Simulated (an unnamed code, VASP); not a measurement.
One calculation of Ga2SbP, two programs

```
P Ga Sb
1.0
     4.05128    0.00000    0.00000
     0.00000    4.05128    0.00000
     0.00000    0.00000    5.74487
P Ga Sb
1 2 1
Direct
  0.00000 0.00000 0.00000
  0.00000 0.50000 0.77597
  0.50000 0.00000 0.22403
  0.50000 0.50000 0.50000
```

Alike in both runs: task single point; functional r2SCAN; k mesh 6 × 6 × 4; occupations fermi-dirac, width 0.02 eV; no spin polarisation.

```csv
,VASP,unnamed code
version,VASP 6.6.1,unnamed code
potentials or method,"VASP PAW PBE potentials, release 64 (P, Ga_d, Sb)","plane waves, PAW"
plane-wave cutoff (eV),520,500
valence electrons in the cell,36,46
```

|  | VASP | unnamed code | unnamed code less VASP |
| --- | --- | --- | --- |
| pressure (GPa) | 2.3 | 2.2 | -0.09 |
| rms of the force components (eV/Å) | 0.025 | 0.019 | -0.0060 |

VASP's potentials were made for PBE, not for r2SCAN. VASP's potentials hold 36 valence electrons a cell and the unnamed code's 46, so a difference there can come from the potentials and not from the codes.

Spin-orbit coupling is off throughout.

Time and hardware:

- unnamed code: 8.3 s of wall time on 2 threads of an Arm Neoverse V2, started by `dft run input.yaml --threads 2 --pin off --max-ram 2764MiB --backend cpu --events-out ev --progress --plain --runs-dir out`.

Each time is that of a single run on a shared host, so it is rough. A run may also have computed things that aren't shown. The unnamed code was a development build.
